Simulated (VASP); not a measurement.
Wanted: the native input for a VASP 6.6.1 run.

```
Task                   : single point
Functional             : PBE
Potentials or basis    : VASP PAW PBE potentials, release 64 (Ca_sv, O)
Cutoff                 : 520 eV
k mesh                 : 2 × 2 × 2
Occupations            : fermi-dirac, width 0.112 eV
Spin                   : no spin polarisation
Dipole correction      : no
Further INCAR settings : LREAL = Auto; ALGO = Normal; EDIFF = 1e-06; NBANDS = 78
```

The structure of CaO lies in POSCAR:

```
CaO
1.0
    0.0000000000      4.8120830000      4.8120830000
    4.8120830000      0.0000000000      4.8120830000
    4.8120830000      4.8120830000      0.0000000000
Ca O
8 8
Direct
    0.0028597803      0.0059702836     -0.0176932734
   -0.0082865362     -0.0004855486      0.4974859120
   -0.0020264613      0.4589809652      0.0383007733
   -0.0103845881      0.5228057164      0.4967419515
    0.5065301243     -0.0155215527      0.0074514509
    0.4999543857     -0.0035146942      0.4827094628
    0.5041059142      0.5031720151      0.0064875232
    0.4559333245      0.5027049617      0.5201828397
    0.2497030912      0.2726503263      0.2432204515
    0.2412014714      0.2269298971      0.7825722250
    0.2785534871      0.7466004847      0.2503091696
    0.2393498824      0.7060070452      0.7839603972
    0.7448915574      0.2151459150      0.2300139046
    0.7282109432      0.3171303363      0.6852035802
    0.7324508950      0.7731116649      0.2742021490
    0.7709021228      0.7373569824      0.7436731661
```

These files were run (other wordings do the same):

INCAR

```
SYSTEM = CaO
PREC = Accurate
ENCUT = 520
EDIFF = 1E-6
ISMEAR = -1
SIGMA = 0.112
LREAL = Auto
LASPH = .True.
NELM = 100
ALGO = Normal
ISIF = 2
LWAVE = .False.
LCHARG = .True.
GGA = PE
LELF = .True.
LVHAR = .True.
NBANDS = 78
```

KPOINTS

```
Automatic mesh
0
Gamma
  2 2 2
  0 0 0
```

Potentials or basis: VASP PAW PBE potentials, release 64 (Ca_sv, O).

Launch:

```console
$ cat potpaw_PBE.64/Ca_sv/POTCAR potpaw_PBE.64/O/POTCAR > POTCAR
$ mpirun -np 1 vasp_std > vasp.out
```

Results of the run:

```json
{"Pressure": "5.3 GPa", "Largest force": "2.700 eV/Å", "Band gap on the k mesh": "3.66 eV"}
```

Caveat: the k points lie up to 0.57 Å⁻¹ apart; the atoms stand as in a frame of molecular dynamics; forces of over 1 eV/Å act on the atoms, so gaps and moduli don't describe the material at rest.

It took 11 min on 1 thread of AMD EPYC 7R43 64-Core Processor (Zen 3), with other jobs on the host, peak memory 0.37 GiB.
